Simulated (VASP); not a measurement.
# Ti2B3 (Pm) in VASP: relaxation of cell and atoms with PBE

Aim: the relaxation of cell and atoms of Ti2B3 with PBE.

Program: VASP 6.6.1. These are calculated values, not measurements. Logs are shortened: lines on timing, memory, paths and dates and some standing lists are left out, and cuts for length are marked.

### 1 The cell of the first run

Symmetry: Pm, No. 6, monoclinic system. Conventional cell: a = 4.957 Å, b = 3.111 Å, c = 6.366 Å, α = 90.00°, β = 93.84°, γ = 90.00°. Ti (site symmetry m) has 8 B at 2.11 to 2.60 Å and 4 Ti at 2.72 to 2.77 Å within 2.8 Å. Ti (site symmetry m) has 8 B at 2.11 to 2.59 Å and 4 Ti at 2.74 to 2.77 Å within 2.8 Å. Ti (site symmetry m) has 8 B at 2.24 to 2.56 Å and 8 Ti at 2.72 to 3.19 Å within 3.2 Å. Ti (site symmetry m) has 8 B at 2.25 to 2.49 Å and 8 Ti at 2.74 to 3.19 Å within 3.2 Å. B (site symmetry m) has 4 B at 1.68 to 1.78 Å and 3 Ti at 2.11 to 2.24 Å within 2.3 Å. Within 2.3 Å of B (site symmetry m) lie 4 B at 1.68 to 1.80 Å and 3 Ti at 2.11 to 2.25 Å. Within 2.5 Å of B (site symmetry m) lie 4 B at 1.80 to 2.45 Å and 6 Ti at 2.39 to 2.49 Å. B (site symmetry m) has 4 B at 1.78 to 2.40 Å and 6 Ti at 2.38 to 2.56 Å within 2.6 Å.

### 2 Relaxation of cell and atoms, PBE

The input, INCAR:

```
SYSTEM = Ti2B3
ALGO = Normal
EDIFF = 1E-7
EDIFFG = -0.04
ENCUT = 600
GGA = PE
IBRION = 2
ISIF = 3
ISMEAR = 0
LASPH = .True.
LCHARG = .False.
LREAL = .False.
LWAVE = .False.
NELM = 100
NSW = 90
PREC = Accurate
SIGMA = 0.1
```

The input, KPOINTS:

```
k-points
0
Gamma
  4 6 4
  0 0 0
```

The input, POSCAR:

```
Ti2B3
1.0
    4.9573776197      0.0000000000      0.0000000000
    0.0000000000      3.1112458194      0.0000000000
   -0.4264513496      0.0000000000      6.3514348963
Ti B
4 6
Direct
    0.2829859797      0.0000000000      0.4320149405
    0.2830181761      0.0000000000      0.9346096241
    0.6091232468      0.5000000000      0.2066395590
    0.6091748535      0.5000000000      0.7049085373
    0.9358009616      0.0000000000      0.2206810310
    0.9375756657      0.0000000000      0.7209064583
    0.1050431923      0.5000000000      0.6727967397
    0.0909485810      0.5000000000      0.1648706600
    0.8014092104      0.0000000000      0.9710928489
    0.8049202927      0.0000000000      0.4714796011
```

Potentials or basis: VASP PAW PBE potentials, release 64 (Ti_sv, B).

Started as:

```sh
cat potpaw_PBE.64/Ti_sv/POTCAR potpaw_PBE.64/B/POTCAR > POTCAR
mpirun -np 1 vasp_std > vasp.out
```

OUTCAR:

```text
SYSTEM = Ti2B3
   EDIFF = 1E-7
   EDIFFG = -0.04
   ENCUT = 600
   GGA = PE
   IBRION = 2
   ISIF = 3
   ISMEAR = 0
   LASPH = .True.
   LREAL = .False.
   NELM = 100
   NSW = 90
   PREC = Accurate

 ion  position               nearest neighbor table
   1  0.283  0.000  0.432-   5 2.11   7 2.39   7 2.39  10 2.40   8 2.45   8 2.45   3 2.72   3 2.72
                             4 2.77   4 2.77
   2  0.283  0.000  0.935-   6 2.11   8 2.38   8 2.38   7 2.40   7 2.40   9 2.41   4 2.74   4 2.74
                             3 2.77   3 2.77
   3  0.609  0.500  0.207-   5 2.24   5 2.24   9 2.40   9 2.40   8 2.42  10 2.45  10 2.45   1 2.72
                             1 2.72   2 2.77   2 2.77
   4  0.609  0.500  0.705-   6 2.25   6 2.25  10 2.40  10 2.40   9 2.45   9 2.45   7 2.48   7 2.49
                             2 2.74   2 2.74   1 2.77   1 2.77
   5  0.936  0.000  0.221-   9 1.68  10 1.76   8 1.78   8 1.78   1 2.11   3 2.24   3 2.24
   6  0.938  0.000  0.721-  10 1.68   9 1.77   7 1.80   7 1.80   2 2.11   4 2.25   4 2.25
   7  0.105  0.500  0.673-   6 1.80   6 1.80   1 2.39   1 2.39   2 2.40   2 2.40   4 2.48   4 2.49

   8  0.091  0.500  0.165-   5 1.78   5 1.78   2 2.38   2 2.38   3 2.42   1 2.45   1 2.45
   9  0.801  0.000  0.971-   5 1.68   6 1.77   3 2.40   3 2.40   2 2.41   4 2.45   4 2.45
  10  0.805  0.000  0.471-   6 1.68   5 1.76   1 2.40   4 2.40   4 2.40   3 2.45   3 2.45

  LATTYP: Found a simple monoclinic cell.
 ALAT       =     4.9573776197
 B/A-ratio  =     0.6275991175
 C/A-ratio  =     1.2840932838
 COS(beta)  =    -0.0669916874

  Lattice vectors:

 A1 = (   4.9573776197,   0.0000000000,   0.0000000000)
 A2 = (   0.0000000000,   3.1112458194,   0.0000000000)
 A3 = (  -0.4264513496,   0.0000000000,   6.3514348963)

Analysis of symmetry for initial positions (statically):
=====================================================================
 Subroutine PRICEL returns:
 Original cell was already a primitive cell.

 Routine SETGRP: Setting up the symmetry group for a
 simple monoclinic supercell.

 Subroutine GETGRP returns: Found  2 space group operations
 (whereof  2 operations were pure point group operations)
 out of a pool of  4 trial point group operations.

The static configuration has the point symmetry C_1h.

Analysis of symmetry for dynamics (positions and initial velocities):
=====================================================================
 Subroutine PRICEL returns:
 Original cell was already a primitive cell.

 Routine SETGRP: Setting up the symmetry group for a
 simple monoclinic supercell.

 Subroutine GETGRP returns: Found  2 space group operations
 (whereof  2 operations were pure point group operations)
[... 143 lines left out ...]
   GGA     = PE    functional components
   LHFCALC =     F    Hartree Fock is set to
   AEXX    =    0.0000 exact exchange contribution
   IVDW    =     0    specifies the selected vdW correction
   LEPSILON=     F    determine dielectric tensor
   LRPA    =     F    only Hartree local field effects (RPA)
 conjugate gradient relaxation of ions
 non-spin polarized calculation
 Gauss-broadening in eV      SIGMA  =   0.10
  energy-cutoff  :      600.00
  volume of cell :       97.96
 maximum number of plane-waves:      3300
   NGX = 19   NGY = 13   NGZ = 25

--------------------------------------- Ionic step        1  -------------------------------------------

 number of electron      65.9999997 magnetization

 Free energy of the ion-electron system (eV)
  ---------------------------------------------------
  ext. energy  EPLUGINS =         0.00000000
  ---------------------------------------------------
  free energy    TOTEN  =       -74.90598293 eV

  energy without entropy =      -74.87947654  energy(sigma->0) =      -74.89272973

------------------------ aborting loop because EDIFF is reached ----------------------------------------

  FORCE on cell =-STRESS in cart. coord.  units (eV):
  Direction    XX          YY          ZZ          XY          YZ          ZX
  --------------------------------------------------------------------------------------
  -------------------------------------------------------------------------------------
  Total        1.1296596      2.4013746      5.3465217      0.0000000      0.0000000      2.7415795
  in kB       18.4756613     39.2746492     87.4427364      0.0000000      0.0000000     44.8387249
  external PRESSURE =      48.3976823 kB  Pullay stress =       0.0000000 kB
[... 113 lines left out ...]
  FREE ENERGIE OF THE ION-ELECTRON SYSTEM (eV)
  ---------------------------------------------------
  free  energy   TOTEN  =       -75.6161780544 eV

  energy  without entropy=      -75.5888906645  energy(sigma->0) =      -75.60253436

[... ionic steps 4 to 11 ...]

--------------------------------------- Ionic step       12  -------------------------------------------

 number of electron      66.0000001 magnetization

------------------------ aborting loop because EDIFF is reached ----------------------------------------
[... 83 lines left out ...]
--------------------------------------- Ionic step       14  -------------------------------------------

 number of electron      66.0000001 magnetization

 Free energy of the ion-electron system (eV)
  ---------------------------------------------------
  ext. energy  EPLUGINS =         0.00000000
  ---------------------------------------------------
  free energy    TOTEN  =       -76.69856849 eV

  energy without entropy =      -76.68278848  energy(sigma->0) =      -76.69067849

 E-fermi :   8.5261     XC(G=0): -12.2525

 val. band max:        8.5177809762   @ k =   0.0000   0.5000   0.5000
 cond. band min:       8.5299115809   @ k =   0.5000   0.1667   0.2500
 fundamental gap:      0.0121306047
 Fermi energy:         8.5260835046

 k-point     1 :       0.0000    0.0000    0.0000
  band No.  band energies     occupation
      1     -47.9313      2.00000
      2     -47.8784      2.00000
      3     -47.8679      2.00000
      4     -47.8426      2.00000
      5     -24.4159      2.00000
      6     -24.4025      2.00000
[... 997 lines left out ...]
     38      10.9329      0.00000
     39      10.9876      0.00000

 [... further k-points ...]

------------------------ aborting loop because EDIFF is reached ----------------------------------------

  FORCE on cell =-STRESS in cart. coord.  units (eV):
  Direction    XX          YY          ZZ          XY          YZ          ZX
  --------------------------------------------------------------------------------------
  -------------------------------------------------------------------------------------
  Total        0.0577638     -0.0471196      0.0030376      0.0000000      0.0000000     -0.0085240
  in kB        0.9260767     -0.7554277      0.0486995      0.0000000      0.0000000     -0.1366584
  external PRESSURE =       0.0731162 kB  Pullay stress =       0.0000000 kB
[... 25 lines left out ...]
  FREE ENERGIE OF THE ION-ELECTRON SYSTEM (eV)
  ---------------------------------------------------
  free  energy   TOTEN  =       -76.6985684930 eV

  energy  without entropy=      -76.6827884779  energy(sigma->0) =      -76.69067849

 reached required accuracy - stopping structural energy minimisation
```

CONTCAR:

```text
Ti2B3
   1.00000000000000
     4.8444174650926612    0.0000000000000000    0.1588718139949075
     0.0000000000000000    3.2159405716317040    0.0000000000000000
    -0.2100078463679100    0.0000000000000000    6.4077112702294476
  Ti              B
     4     6
Direct
     0.2589469745200441    0.0000000000000000    0.4501201909726340
     0.2612678997619942    0.0000000000000000    0.9501827447215588
     0.6321187559475965    0.5000000000000000    0.2004512704606991
     0.6329505266234170    0.5000000000000000    0.6993833242888353
     0.9457446980577167    0.0000000000000000    0.1993067561415015
     0.9463420491658954    0.0000000000000000    0.7005569644538813
     0.1455460209121616    0.5000000000000000    0.7005049667568727
     0.1445427180324787    0.5000000000000000    0.1997948140245705
     0.7471818462833975    0.0000000000000000    0.9498641346595813
     0.7453586704953085    0.0000000000000000    0.4498348334198567

  0.00000000E+00  0.00000000E+00  0.00000000E+00
  0.00000000E+00  0.00000000E+00  0.00000000E+00
  0.00000000E+00  0.00000000E+00  0.00000000E+00
  0.00000000E+00  0.00000000E+00  0.00000000E+00
  0.00000000E+00  0.00000000E+00  0.00000000E+00
  0.00000000E+00  0.00000000E+00  0.00000000E+00
  0.00000000E+00  0.00000000E+00  0.00000000E+00
  0.00000000E+00  0.00000000E+00  0.00000000E+00
  0.00000000E+00  0.00000000E+00  0.00000000E+00
  0.00000000E+00  0.00000000E+00  0.00000000E+00
```

Wall time 29 min (1 thread of Intel Xeon 6975P-C (Granite Rapids), shared host); peak memory 0.32 GiB.

Results:

| Item | Value |
| --- | --- |
| Free energy | -76.6986 eV |
| Relaxed volume | 9.99 Å³/atom |
| Relaxed cell | a = 4.847 Å, b = 3.216 Å, c = 6.411 Å, α = 90.00°, β = 90.00°, γ = 90.00° |
| Space group after relaxing (to 0.1 Å) | P-4m2 (No. 115) |
| Energy gained by relaxing | 179.3 meV/atom |
| Ionic steps | 14 |
| Pressure after relaxing | 0.0 GPa |
| Largest force after relaxing | 0.032 eV/Å |
| Band gap on the k mesh | zero (bands 33 and 34 overlap by 1.81 eV) |

Forces in eV/Å, atoms in the order of the input:
```
Ti   0.016  0.000 -0.012
Ti  -0.019  0.000 -0.015
Ti   0.027  0.000 -0.008
Ti   0.004  0.000  0.013
B    0.014  0.000  0.024
B    0.003  0.000 -0.004
B   -0.014  0.000 -0.010
B    0.006  0.000 -0.002
B   -0.032  0.000  0.007
B   -0.005  0.000  0.007
```

The path:
```tsv
step	energy change (eV)	largest force (eV/Å)	pressure (GPa)	volume (Å³)
1	0.0000	2.0251	4.84	97.96
2	-0.5965	1.2619	-4.78	102.19
3	-0.7102	1.3396	-9.45	104.86
4	-1.1092	1.3824	-6.27	103.06
5	-1.3899	1.3525	0.19	100.20
6	-1.6312	0.9576	0.91	99.65
7	-1.7481	0.4780	2.41	98.94
8	-1.7821	0.2308	-0.88	100.44
9	-1.7825	0.2040	-1.23	100.62
10	-1.7899	0.0967	-0.18	100.08
11	-1.7905	0.0936	0.21	99.88
12	-1.7918	0.0562	0.05	99.94
13	-1.7921	0.0479	-0.11	100.00
14	-1.7926	0.0323	0.01	99.94
```

Final structure:
```yaml
crystal:
  lattice:
    - [4.84442, 0.00000, 0.15887]
    - [0.00000, 3.21594, 0.00000]
    - [-0.21001, 0.00000, 6.40771]
  atoms:
    - { symbol: Ti, position: [0.25895, 0.00000, 0.45012] }
    - { symbol: Ti, position: [0.26127, 0.00000, 0.95018] }
    - { symbol: Ti, position: [0.63212, 0.50000, 0.20045] }
    - { symbol: Ti, position: [0.63295, 0.50000, 0.69938] }
    - { symbol: B, position: [0.94574, 0.00000, 0.19931] }
    - { symbol: B, position: [0.94634, 0.00000, 0.70056] }
    - { symbol: B, position: [0.14555, 0.50000, 0.70051] }
    - { symbol: B, position: [0.14454, 0.50000, 0.19979] }
    - { symbol: B, position: [0.74718, 0.00000, 0.94986] }
    - { symbol: B, position: [0.74536, 0.00000, 0.44983] }
```

Levels at points of the mesh, in eV from the Fermi level:
| k point | band 30 | band 31 | band 32 | band 33 | band 34 | band 35 | band 36 | band 37 |
| --- | --- | --- | --- | --- | --- | --- | --- | --- |
| (0.00, 0.00, 0.00) | -1.05 | -0.68 | 0.10 | 1.18 | 1.22 | 1.24 | 1.56 | 1.63 |
| (0.50, 0.00, 0.00) | -1.37 | -0.58 | -0.44 | 0.37 | 1.15 | 1.17 | 1.70 | 1.80 |
| (0.00, 0.50, 0.00) | -1.86 | -1.02 | -0.91 | -0.68 | -0.16 | 0.12 | 1.19 | 1.62 |
| (0.50, 0.50, 0.00) | -1.78 | -1.34 | -0.90 | -0.85 | 0.39 | 0.56 | 1.81 | 1.85 |
| (0.00, 0.00, 0.50) | -1.24 | -0.41 | -0.40 | 0.39 | 0.40 | 0.87 | 0.88 | 1.73 |
| (0.50, 0.00, 0.50) | -0.72 | -0.36 | -0.33 | 0.76 | 0.79 | 1.57 | 1.62 | 1.62 |
| (0.00, 0.50, 0.50) | -1.84 | -0.77 | -0.76 | -0.66 | -0.63 | -0.01 | 0.03 | 1.87 |
| (0.50, 0.50, 0.50) | -2.01 | -1.44 | -1.43 | -0.46 | -0.43 | 0.93 | 0.95 | 2.49 |
